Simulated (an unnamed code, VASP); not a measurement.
Tl: VASP beside the unnamed code

Contents of POSCAR:

```
Tl
1.0
   -1.7293214654      1.7293214654      2.4452605520
    1.7293214654     -1.7293214654      2.4452605520
    1.7293214654      1.7293214654     -2.4452605520
Tl
1
Direct
    0.0000000000      0.0000000000      0.0000000000
```

File INCAR.step1:

```
SYSTEM = Tl
ALGO = Normal ; EDIFF = 1E-4
ENCUT = 520 ; GGA = PE
ISMEAR = 0 ; LASPH = .TRUE.
LCHARG = .FALSE. ; LREAL = .FALSE.
LWAVE = .TRUE. ; NBANDS = 12
NELM = 60 ; PREC = Accurate
SIGMA = 0.15
```

The input INCAR.step2:

```
SYSTEM = Tl
ALGO = Normal ; EDIFF = 1E-7
ENCUT = 520 ; ISIF = 2
ISMEAR = 0 ; ISTART = 1
LASPH = .TRUE. ; LCHARG = .FALSE.
LMIXTAU = .TRUE. ; LREAL = .FALSE.
LWAVE = .FALSE. ; METAGGA = R2SCAN
NBANDS = 12 ; NELM = 60
PREC = Accurate ; SIGMA = 0.15
```

File KPOINTS:

```
k-points
0
G
  20 20 20
  0 0 0
```

Input for the unnamed code:

```yaml
crystal:
  lattice:
    - [-1.7293214654, 1.7293214654, 2.445260552]
    - [1.7293214654, -1.7293214654, 2.445260552]
    - [1.7293214654, 1.7293214654, -2.445260552]
  atoms:
    - { symbol: Tl, position: [0.0, 0.0, 0.0] }
basis:
  ecutwfc: 500
kpoints:
  mp_grid: { grid: [20, 20, 20] }
hamiltonian:
  xc: r2scan
scf:
  occupations: { method: gaussian, width: 0.15 }
output:
  forces: true
  stress: true
  eigenvalues: true
```

Alike in both runs: task single point; functional r2SCAN; k mesh 20 × 20 × 20; occupations gaussian, width 0.15 eV; no spin polarisation.

```csv
,VASP,unnamed code
version,VASP 6.6.1,unnamed code
potentials or method,"VASP PAW PBE potentials, release 64 (Tl_d)","scalar-relativistic, plane waves, PAW"
plane-wave cutoff (eV),520,500
valence electrons in the cell,13,13
```

```csv
,VASP,unnamed code,unnamed code less VASP
gap on the k mesh at the Fermi level (eV),none,none,-
pressure (GPa),0.6,0.6,+0.04
```

VASP's potentials were made for PBE, not for r2SCAN. A gap of «none» marks a metal or a gap that the smearing closes. The functional is the same, so the differences come from potentials, cutoffs and numerics.

Spin-orbit coupling is off throughout.

Cost of the runs:

|  | VASP | unnamed code |
| --- | --- | --- |
| wall time | not given | 25 s |
| run on | 1 core | 1 thread |
| processor | Intel Xeon 6975P-C (Granite Rapids) | Arm Neoverse V1 |
| launch command | `mpirun -np 1 vasp_std > vasp.out` | `dft run input.yaml --threads 1 --pin off --max-ram 2560MiB --backend cpu --events-out ev --progress --plain --runs-dir out` |

Each time is that of a single run on a shared host, so it is rough. A run may also have computed things that aren't shown. The unnamed code was a development build. These times show the scale of the cost.
